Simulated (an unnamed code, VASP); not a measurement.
CaSe: VASP beside the unnamed code

The input POSCAR:

```
CaSe
1.0
    5.0056779919      0.0000000000      0.0000000000
   -2.5028389960      4.3350443042      0.0000000000
    0.0000000000      0.0000000000      5.8755389764
Ca Se
2 2
Direct
    0.3333333333      0.6666666667      0.2500000000
    0.6666666667      0.3333333333      0.7500000000
    0.6666666667      0.3333333333      0.2500000000
    0.3333333333      0.6666666667      0.7500000000
```

Contents of INCAR.step1:

```
  PREC = Accurate
  ENCUT = 520
  EDIFF = 1E-5
  ISMEAR = 0
  SIGMA = 0.01
  LREAL = False
  LASPH = True
  NELM = 80
  ALGO = Normal
  ISIF = 2
  LWAVE = True
  LCHARG = False
  NBANDS = 24
  GGA = PE
  KPAR = 2
```

INCAR.step2

```
  PREC = Accurate
  ENCUT = 520
  EDIFF = 1E-6
  ISMEAR = 0
  SIGMA = 0.01
  LREAL = False
  LASPH = True
  NELM = 80
  ALGO = Normal
  ISIF = 2
  LWAVE = False
  LCHARG = False
  GGA = PE
  LHFCALC = True
  AEXX = 0.1
  HFSCREEN = 0.5
  PRECFOCK = Normal
  NBANDS = 24
  ISTART = 1
  KPAR = 2
```

File KPOINTS:

```
Automatic mesh
0
Gamma
  6 6 2
```

Input for the unnamed code:

```yaml
crystal:
  lattice:
    - [5.0056779919, 0.0, 0.0]
    - [-2.502838996, 4.3350443042, 0.0]
    - [0.0, 0.0, 5.8755389764]
  atoms:
    - { symbol: Ca, position: [0.3333333333, 0.6666666667, 0.25] }
    - { symbol: Ca, position: [0.6666666667, 0.3333333333, 0.75] }
    - { symbol: Se, position: [0.6666666667, 0.3333333333, 0.25] }
    - { symbol: Se, position: [0.3333333333, 0.6666666667, 0.75] }
kpoints:
  mp_grid: { grid: [6, 6, 2] }
hamiltonian:
  xc: { exchange: pbe, correlation: pbe, exx: { coeff: 0.1, omega: 0.5 } }
scf:
  occupations: { method: fixed }
  n_extra_bands: 5
output:
  forces: true
  stress: true
  eigenvalues: true
```

Alike in both runs: task single point; functional PBE-based screened hybrid with a share of 0.1 of exact exchange and HFSCREEN = 0.5; k mesh 6 × 6 × 2; no spin polarisation.

|  | VASP | unnamed code |
| --- | --- | --- |
| version | VASP 6.6.1 | unnamed code |
| potentials or method | VASP PAW PBE potentials, release 64 (Ca_sv, Se) | plane waves |
| plane-wave cutoff (eV) | 520 | 420 |
| occupations | gaussian, width 0.01 eV | fixed |
| valence electrons in the cell | 32 | 52 |

```csv
,VASP,unnamed code,unnamed code less VASP
gap on the k mesh at the Fermi level (eV),2.64,2.65,+0.003
pressure (GPa),0.7,0.6,-0.10
"traceless stress, the component that is largest in VASP (GPa)",0.35,0.33,-0.019
```

VASP's potentials were made for PBE, not for PBE-based screened hybrid. VASP's potentials hold 32 valence electrons a cell and the unnamed code's 52, so a difference there can come from the potentials and not from the codes. The unnamed code's warnings: stress exchange threshold loose, stress scf threshold loose.

The k mesh is coarse, so the values compare programs but aren't converged.

Run times:

|  | VASP | unnamed code |
| --- | --- | --- |
| wall time | not given | 21 s |
| run on | 2 cores (one MPI rank each) | 4 threads |
| processor | Intel Xeon Platinum 8375C (Ice Lake) | Intel Xeon 6975P-C (Granite Rapids) |
| launch command | `mpirun -np 2 vasp_std > vasp.out` | `dft run input.yaml --threads 4 --pin off --max-ram 3686MiB --backend cpu --events-out ev --progress --plain --runs-dir out` |

Each time is that of a single run on a host shared with other jobs, which can slow it. A run may also have computed things that aren't shown. The unnamed code was a development build.
